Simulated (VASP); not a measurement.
## TaSe2: single point with PBE+D3(BJ)

The system is TaSe2, a slab with vacuum.

```
Ta Se
1.0
     3.43649    0.00000    0.00000
    -1.71825    2.97609    0.00000
     0.00000    0.00000   32.00000
Ta Se
1 2
Direct
  0.00000 0.00000 0.50000
  0.33333 0.66667 0.55251
  0.33333 0.66667 0.44749
```

| Quantity | Value |
| --- | --- |
| Program | VASP 6.6.1 |
| Task | single point |
| Functional | PBE |
| Dispersion | D3(BJ) |
| Potentials or basis | VASP PAW PBE potentials, release 64 (Ta_pv, Se) |
| Cutoff | 400 eV |
| k mesh | 15 × 15 × 1 |
| Occupations | gaussian, width 0.1 eV |
| Spin | no spin polarisation |

The largest force is 0.035 eV/Å. The band gap on the k mesh is zero (an odd number of electrons rules out a gap without spin polarisation). The dispersion energy per atom is -0.315 eV.

Forces in eV/Å, atoms in the order of the input:
```
Ta   0.000  0.000  0.000
Se   0.000  0.000  0.035
Se   0.000  0.000 -0.035
```

Levels at points of the mesh, in eV from the Fermi level:
| k point | band 8 | band 9 | band 10 | band 11 | band 12 | band 13 | band 14 | band 15 |
| --- | --- | --- | --- | --- | --- | --- | --- | --- |
| (0.00, 0.00, 0.00) | -1.89 | -1.64 | -0.82 | -0.82 | 0.64 | 3.26 | 3.26 | 3.35 |

Wall time 3.6 min on 1 thread of Intel Xeon 8481C, on a shared host, peak memory 0.38 GiB.

Caveat: spin-orbit coupling is left out, which moves the levels of the heavy elements; an odd number of electrons without spin polarisation forces a metal; a magnetic or distorted state may lie lower.
